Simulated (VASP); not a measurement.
# Te3MoPt (R-3m) in VASP: a series of runs

Runs on Te3MoPt. Level: PBE. Tasks: single point.

Everything below comes from runs of VASP 6.6.1. Logs are shortened: lines on timing, memory, paths and dates and some standing lists are left out, and cuts for length are marked.

## (1) The cell of the first run

Symmetry: R-3m, No. 166, trigonal system. Conventional cell: a = 6.329 Å, b = 6.329 Å, c = 11.912 Å, α = 90.00°, β = 90.00°, γ = 120.00°. Within 3.6 Å of Te (site symmetry 2/m) lie 2 Mo at 2.70 Å and 4 Te at 3.16 Å and 2 Pt at 3.16 Å. Within 3.6 Å of Mo (site symmetry -3m) lie 6 Te at 2.70 Å. Pt (site symmetry -3m) has 6 Te at 3.16 Å and 6 Mo at 4.16 Å within 4.2 Å.

The cell was generated, and may not be a known phase.

## (2) Single point, PBE

INCAR

```
PREC = Accurate
ENCUT = 520
EDIFF = 1E-6
ISMEAR = 0
SIGMA = 0.1
LREAL = False
LASPH = True
NELM = 100
ALGO = Normal
ISIF = 2
LWAVE = False
LCHARG = False
GGA = PE
NBANDS = 29
```

KPOINTS

```
regular mesh
0
Gamma
  3 3 3
```

POSCAR

```
Te3MoPt
1.0
    3.1642753544      1.8268952276      3.9706356302
   -3.1642753544      1.8268952276      3.9706356302
    0.0000000000     -3.6537904553      3.9706356302
Te Mo Pt
3 1 1
Direct
    0.5000000000      0.5000000000      0.0000000000
    0.0000000000      0.5000000000      0.5000000000
    0.5000000000      0.0000000000      0.5000000000
    0.5000000000      0.5000000000      0.5000000000
    0.0000000000      0.0000000000      0.0000000000
```

Potentials or basis: VASP PAW PBE potentials, release 64 (Te, Mo_sv, Pt).

Command:

```bash
$ cat potpaw_PBE.64/Te/POTCAR potpaw_PBE.64/Mo_sv/POTCAR potpaw_PBE.64/Pt/POTCAR > POTCAR
$ mpirun -np 1 vasp_std > vasp.out
```

OUTCAR:

```text
PREC = Accurate
   ENCUT = 520
   EDIFF = 1E-6
   ISMEAR = 0
   LREAL = False
   LASPH = True
   NELM = 100
   ISIF = 2
   GGA = PE

 ion  position               nearest neighbor table
   1  0.500  0.500  0.000-   4 2.70   4 2.70   3 3.16   2 3.16   3 3.16   2 3.16   5 3.16   5 3.16

   2  0.000  0.500  0.500-   4 2.70   4 2.70   5 3.16   5 3.16   1 3.16   1 3.16   3 3.16   3 3.16

   3  0.500  0.000  0.500-   4 2.70   4 2.70   5 3.16   1 3.16   1 3.16   5 3.16   2 3.16   2 3.16

   4  0.500  0.500  0.500-   2 2.70   3 2.70   3 2.70   2 2.70   1 2.70   1 2.70
   5  0.000  0.000  0.000-   2 3.16   3 3.16   2 3.16   3 3.16   1 3.16   1 3.16

  LATTYP: Found a trigonal (rhomboedric) cell.
 ALAT       =     5.3959366192
 COS(alpha) =     0.3122274264

  Lattice vectors:

 A1 = (   3.1642753544,   1.8268952276,   3.9706356302)
 A2 = (  -3.1642753544,   1.8268952276,   3.9706356302)
 A3 = (   0.0000000000,  -3.6537904553,   3.9706356302)

Analysis of symmetry for initial positions (statically):
=====================================================================
 Subroutine PRICEL returns:
 Original cell was already a primitive cell.

 Routine SETGRP: Setting up the symmetry group for a
 trigonal (rhombohedral) supercell.

 Subroutine GETGRP returns: Found 12 space group operations
 (whereof 12 operations were pure point group operations)
 out of a pool of 12 trial point group operations.

The static configuration has the point symmetry D_3d.

Analysis of symmetry for dynamics (positions and initial velocities):
=====================================================================
 Subroutine PRICEL returns:
 Original cell was already a primitive cell.

 Routine SETGRP: Setting up the symmetry group for a
 trigonal (rhombohedral) supercell.

 Subroutine GETGRP returns: Found 12 space group operations
 (whereof 12 operations were pure point group operations)
 out of a pool of 12 trial point group operations.

The dynamic configuration has the point symmetry D_3d.

 Subroutine INISYM returns: Found 12 space group operations
 (whereof 12 operations are pure point group operations),
 and found     1 'primitive' translations

----------------------------------------------------------------------------------------

                                     Primitive cell

  volume of cell :     137.7207

  direct lattice vectors                    reciprocal lattice vectors
     3.164275354  1.826895228  3.970635630     0.158014061  0.091229461  0.083949615
    -3.164275354  1.826895228  3.970635630    -0.158014061  0.091229461  0.083949615
     0.000000000 -3.653790455  3.970635630     0.000000000 -0.182458922  0.083949615

  length of vectors
     5.395936619  5.395936619  5.395936619     0.200845204  0.200845204  0.200845204

  position of ions in fractional coordinates (direct lattice)
     0.500000000  0.500000000  0.000000000
     1.000000000  0.500000000  0.500000000
     0.500000000  1.000000000  0.500000000
     0.500000000  0.500000000  0.500000000
     0.000000000  0.000000000  0.000000000

  ion indices of the primitive-cell ions
   primitive index   ion index
                 1           1
                 2           2
                 3           3
                 4           4
                 5           5

----------------------------------------------------------------------------------------

 KPOINTS: regular mesh

Automatic generation of k-mesh.
 Grid dimensions read from file:
 generate k-points for:    3    3    3

 Generating k-lattice:

  Cartesian coordinates                     Fractional coordinates (reciprocal lattice)
     0.052671354  0.030409820  0.027983205     0.333333333 -0.000000000  0.000000000
    -0.052671354  0.030409820  0.027983205    -0.000000000  0.333333333  0.000000000
     0.000000000 -0.060819641  0.027983205     0.000000000  0.000000000  0.333333333

  Length of vectors
     0.066948401  0.066948401  0.066948401

  Shift w.r.t. Gamma in fractional coordinates (k-lattice)
     0.000000000  0.000000000  0.000000000

 Subroutine IBZKPT returns following result:
 ===========================================

 Found      6 irreducible k-points:

 Following reciprocal coordinates:
            Coordinates               Weight
  0.000000  0.000000  0.000000      1.000000
  0.333333  0.000000  0.000000      6.000000
  0.333333  0.333333 -0.000000      6.000000
 -0.333333  0.333333  0.000000      6.000000
  0.333333  0.333333  0.333333      2.000000
 -0.333333  0.333333  0.333333      6.000000
   k-points           NKPTS =      6   k-points in BZ     NKDIM =      6   number of bands    NBANDS=     29
   number of dos      NEDOS =    301   number of ions     NIONS =      5
   total plane-waves  NPLWV =  64000
   dimension x,y,z NGX =    40 NGY =   40 NGZ =   40
   dimension x,y,z NGXF=    80 NGYF=   80 NGZF=   80
   ions per type =               3   1   1
   NGX,Y,Z   is equivalent  to a cutoff of  12.32, 12.32, 12.32 a.u.
   NGXF,Y,Z  is equivalent  to a cutoff of  24.65, 24.65, 24.65 a.u.
 SYSTEM =  unknown system
   PREC   = accura    normal or accurate (medium, high low for compatibility)
   ISTART =      0    job   : 0-new  1-cont  2-samecut
   ICHARG =      2    charge: 1-file 2-atom 10-const
   ISPIN  =      1    spin polarized calculation?
   LNONCOLLINEAR =      F non collinear calculations
   LSORBIT =      F    spin-orbit coupling
   LASPH  =      T    aspherical Exc in radial PAW
   ENCUT  =  520.0 eV  38.22 Ry    6.18 a.u.  10.03 10.03 10.03*2*pi/ulx,y,z
   NELM   =    100;   NELMIN=  2; NELMDL= -5     # of ELM steps
   EDIFF  = 0.1E-05   stopping-criterion for ELM
   LREAL  =      F    real-space projection
   EDIFFG = 0.1E-04   stopping-criterion for IOM
   NSW    =      0    number of steps for IOM
   IBRION =     -1    ionic relax: 0-MD 1-quasi-New 2-CG
   NFREE  =      0    steps in history (QN), initial steepest desc. (CG)
   ISIF   =      2    stress and relaxation
   ISYM   =      2    0-nonsym 1-usesym 2-fastsym
   POTIM  = 0.5000    time-step for ionic-motion
   TEBEG  =    0.0;   TEEND  =   0.0 temperature during run
   PSTRESS=    0.0 pullay stress
   NELECT =      42.0000    total number of electrons
   NUPDOWN=      -1.0000    fix difference up-down
   EMIN   =  10.00;   EMAX   =-10.00  energy-range for DOS
   EFERMI =   0.00;   METHOD = LEGACY
   ISMEAR =     0;   SIGMA  =   0.10  broadening in eV -4-tet -1-fermi 0-gaus
   EFERMI_NEDOS =   21; number of points for ismear=-14 and -15
   IALGO  =     38    algorithm
   IMIX   =      4    mixing-type and parameters
     AMIX     =   0.40;   BMIX     =  1.00
     AMIX_MAG =   1.60;   BMIX_MAG =  1.00
  volume/ion in A,a.u.               =      27.54       185.88
  Fermi-wavevector in a.u.,A,eV,Ry     =   1.101941  2.082366 16.521189  1.214273
  Thomas-Fermi vector in A             =   2.238376
   LORBIT       =      0    0 simple, 1 ext, 2 COOP (PROOUT), +10 PAW based schemes
   GGA     = PE    functional components
   LHFCALC =     F    Hartree Fock is set to
   AEXX    =    0.0000 exact exchange contribution
   IVDW    =     0    specifies the selected vdW correction
   LEPSILON=     F    determine dielectric tensor
   LRPA    =     F    only Hartree local field effects (RPA)
 non-spin polarized calculation
 Gauss-broadening in eV      SIGMA  =   0.10
  energy-cutoff  :      520.00
  volume of cell :      137.72
 maximum number of plane-waves:      3720
   NGX = 21   NGY = 21   NGZ = 21

 number of electron      42.0000002 magnetization

 Free energy of the ion-electron system (eV)
  ---------------------------------------------------
  ext. energy  EPLUGINS =         0.00000000
  ---------------------------------------------------
  free energy    TOTEN  =       -22.36888576 eV

  energy without entropy =      -22.32214750  energy(sigma->0) =      -22.34551663

 E-fermi :   6.8325     XC(G=0):  -9.9126

 val. band max:        6.8079286124   @ k =  -0.3333   0.3333   0.3333
 cond. band min:       6.8700555683   @ k =   0.0000   0.0000   0.0000
 fundamental gap:      0.0621269559
 Fermi energy:         6.8325178904

 k-point     1 :       0.0000    0.0000    0.0000
  band No.  band energies     occupation
      1     -54.2817      2.00000
      2     -28.6089      2.00000
      3     -28.3672      2.00000
      4     -28.3672      2.00000
      5      -6.9783      2.00000
      6      -4.1654      2.00000
[... 21 lines left out ...]
     28       9.2340      0.00000
     29      11.6947      0.00000

 k-point     2 :       0.3333    0.0000    0.0000
  band No.  band energies     occupation
      1     -54.2818      2.00000
      2     -28.6078      2.00000
      3     -28.3670      2.00000
      4     -28.3663      2.00000
      5      -6.5205      2.00000
      6      -4.8675      2.00000
[... 21 lines left out ...]
     28      10.5985      0.00000
     29      11.6246      0.00000

 k-point     3 :       0.3333    0.3333   -0.0000
  band No.  band energies     occupation
      1     -54.2820      2.00000
      2     -28.6067      2.00000
      3     -28.3664      2.00000
      4     -28.3656      2.00000
      5      -6.3290      2.00000
      6      -4.9329      2.00000
[... 21 lines left out ...]
     28      10.9818      0.00000
     29      11.6895      0.00000

 k-point     4 :      -0.3333    0.3333    0.0000
  band No.  band energies     occupation
      1     -54.2820      2.00000
      2     -28.6067      2.00000
      3     -28.3664      2.00000
      4     -28.3657      2.00000
      5      -5.8836      2.00000
      6      -5.4821      2.00000
[... 21 lines left out ...]
     28      10.9820      0.00000
     29      11.6841      0.00000

 k-point     5 :       0.3333    0.3333    0.3333
  band No.  band energies     occupation
      1     -54.2821      2.00000
      2     -28.6056      2.00000
      3     -28.3654      2.00000
      4     -28.3654      2.00000
      5      -6.5519      2.00000
      6      -4.0042      2.00000
[... 21 lines left out ...]
     28      10.8761      0.00000
     29      13.2182      0.00000

 k-point     6 :      -0.3333    0.3333    0.3333
  band No.  band energies     occupation
      1     -54.2821      2.00000
      2     -28.6056      2.00000
      3     -28.3655      2.00000
      4     -28.3654      2.00000
      5      -6.0683      2.00000
      6      -5.0274      2.00000
[... 21 lines left out ...]
     28      10.7454      0.00000
     29      12.7391      0.00000

------------------------ aborting loop because EDIFF is reached ----------------------------------------

  FORCE on cell =-STRESS in cart. coord.  units (eV):
  Direction    XX          YY          ZZ          XY          YZ          ZX
  --------------------------------------------------------------------------------------
  -------------------------------------------------------------------------------------
  Total       -0.4183530     -0.4183530     -0.0755335      0.0000000      0.0000000      0.0000000
  in kB       -4.8669203     -4.8669203     -0.8787214      0.0000000      0.0000000      0.0000000
  external PRESSURE =      -3.5375207 kB  Pullay stress =       0.0000000 kB

 VOLUME and BASIS-vectors are now :
 -----------------------------------------------------------------------------
  energy-cutoff  :      520.00
  volume of cell :      137.72
      direct lattice vectors                 reciprocal lattice vectors
     3.164275354  1.826895228  3.970635630     0.158014061  0.091229461  0.083949615
    -3.164275354  1.826895228  3.970635630    -0.158014061  0.091229461  0.083949615
     0.000000000 -3.653790455  3.970635630     0.000000000 -0.182458922  0.083949615

 POSITION                                       TOTAL-FORCE (eV/Angst)
 -----------------------------------------------------------------------------------
      0.00000      1.82690      3.97064         0.000000      0.000000      0.000000
     -1.58214     -0.91345      3.97064        -0.000000      0.000000      0.000000
      1.58214     -0.91345      3.97064         0.000000      0.000000      0.000000
      0.00000     -0.00000      5.95595         0.000000     -0.000000     -0.000000
      0.00000      0.00000      0.00000         0.000000      0.000000      0.000000
 -----------------------------------------------------------------------------------
    total drift:                               -0.000000      0.000000     -0.000000

  FREE ENERGIE OF THE ION-ELECTRON SYSTEM (eV)
  ---------------------------------------------------
  free  energy   TOTEN  =       -22.3688857618 eV

  energy  without entropy=      -22.3221475050  energy(sigma->0) =      -22.34551663
```

Run time: 22 s. Hardware: 1 thread of Intel Xeon Platinum 8488C (Sapphire Rapids), shared host; peak memory 0.25 GiB.

What came out:

```
Free energy            : -22.3689 eV
Pressure               : -0.4 GPa
Band gap on the k mesh : zero (bands 21 and 22 overlap by 0.25 eV)
```

Stress tensor (GPa, compression positive):
```
-0.49  0.00  0.00
 0.00 -0.49  0.00
 0.00  0.00 -0.09
```

Levels at points of the mesh, in eV from the Fermi level:
```
           k point  band 18  band 19  band 20  band 21  band 22  band 23  band 24  band 25
(0.00, 0.00, 0.00)    -1.74    -1.37    -0.55    -0.55     0.04     0.36     0.36     0.94
```

Caveat: the k points lie up to 0.42 Å⁻¹ apart; spin-orbit coupling is left out, which moves the levels of the heavy elements.

[end of part 1 of 2]

The gap in the log of VASP goes by the Fermi energy; the results here count the filled bands.